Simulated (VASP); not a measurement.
## ZnSe: single point with LDA

ZnSe:

```
Zn Se
1.0
     0.00000    2.77616    2.79115
     2.77616    0.00000    2.79115
     2.77616    2.77616    0.00000
Zn Se
1 1
Direct
  0.00000 0.00000 0.00000
  0.25000 0.25000 0.25000
```

This cell differs from its parent crystal: strained cell.

* Program: VASP 6.6.1
* Task: single point
* Functional: LDA
* Potentials or basis: VASP PAW LDA potentials, release 64 (Zn, Se)
* Cutoff: 500 eV
* k mesh: 8 × 8 × 8
* Occupations: gaussian, width 0.02 eV
* Spin: no spin polarisation
* Dipole correction: no
* Further INCAR settings: ALGO = Normal; EDIFF = 1e-06; NBANDS = 16

- Pressure: 0.6 GPa
- Band gap on the k mesh: 1.29 eV

Stress tensor (GPa, compression positive):
```
0.64 0.00 0.00
0.00 0.64 0.00
0.00 0.00 0.43
```

Levels at points of the mesh, in eV from the valence-band top:
```csv
k point,band 6,band 7,band 8,band 9,band 10,band 11,band 12,band 13
"(0.00, 0.00, 0.00)",-6.49,-0.02,0.00,0.00,1.29,5.67,5.67,5.68
"(0.50, 0.00, 0.00)",-6.31,-5.67,-0.98,-0.95,2.46,6.24,6.29,8.49
"(0.50, 0.50, 0.00)",-6.30,-5.11,-2.40,-2.40,2.69,3.34,10.91,11.48
"(0.50, 0.00, 0.50)",-6.29,-5.07,-2.44,-2.43,2.66,3.29,10.96,11.44
```

Wall time 46 s on 1 thread of Intel(R) Xeon(R) Processor (Emerald Rapids) (shared host), peak memory 0.17 GiB.

Caveat: the cell differs from its parent crystal (strained cell).
